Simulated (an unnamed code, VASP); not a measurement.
## Zn in VASP and in the unnamed code

```
Zn
1.0
     2.63778    0.00000    0.00000
    -1.31889    2.28439    0.00000
     0.00000    0.00000    4.85926
Zn
2
Direct
  0.33333 0.66667 0.25000
  0.66667 0.33333 0.75000
```

Alike in both runs: task single point; functional LDA; k mesh 23 × 23 × 11; occupations fermi-dirac, width 0.1 eV; no spin polarisation.

|  | VASP | unnamed code |
| --- | --- | --- |
| version | VASP 6.6.1 | unnamed code |
| potentials or method | VASP PAW LDA potentials, release 64 (Zn), cutoff 520 eV | plane waves (420 eV) with PAW, scalar-relativistic |
| valence electrons in the cell | 24 | 24 |

The unnamed code gave:

- pressure (GPa): -6.6
- traceless stress, the component that is largest in VASP (GPa): 1.69

Which values does VASP return?

Pressure (GPa): -6.1; traceless stress, the component that is largest in VASP (GPa): 1.49.

LDA's correlation is that of Perdew and Zunger in VASP and of Perdew and Wang (1992) in the unnamed code.
